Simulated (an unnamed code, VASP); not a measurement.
Two plane-wave programs on PtS2

```
Pt S
1.0
     3.53800   -0.02654    0.00000
    -1.79198    3.07727    0.00000
     0.00000    0.00000   29.68496
Pt S
1 2
Direct
  0.00000 0.00000 0.30318
  0.33066 0.66664 0.34495
  0.66934 0.33336 0.26142
```

Change from the starting cell: shear_xy strain -1.5%.

Alike in both runs: task single point; functional PBE; k mesh 12 × 12 × 1; occupations fermi-dirac, width 0.02 eV; no spin polarisation.

|  | VASP | unnamed code |
| --- | --- | --- |
| version | VASP 6.6.1 | unnamed code |
| potentials or method | VASP PAW PBE potentials, release 64 (Pt, S) | plane waves, PAW |
| plane-wave cutoff (eV) | 520 | 420 |
| valence electrons in the cell | 22 | 30 |

```csv
,VASP,unnamed code,unnamed code less VASP
gap on the k mesh at the Fermi level (eV),1.80,1.79,-0.004
rms of the force components (eV/Å),0.040,0.058,+0.0186
```

Atom by atom the forces differ by 0.019 eV/Å (rms over components). VASP's potentials hold 22 valence electrons a cell and the unnamed code's 30, so a difference there can come from the potentials and not from the codes.

Neither program's run includes spin-orbit coupling.

How long it took:

- unnamed code: 13 s of wall time on 2 threads of an AMD EPYC 7R13 (Zen 3), started by `dft run input.yaml --threads 2 --pin off --max-ram 20275MiB --backend cpu --events-out ev --progress --plain --runs-dir out`.

Each time is that of a single run on a host shared with other jobs, which can slow it. A run may also have computed things that aren't shown. The unnamed code was a development build. These times show the scale of the cost.
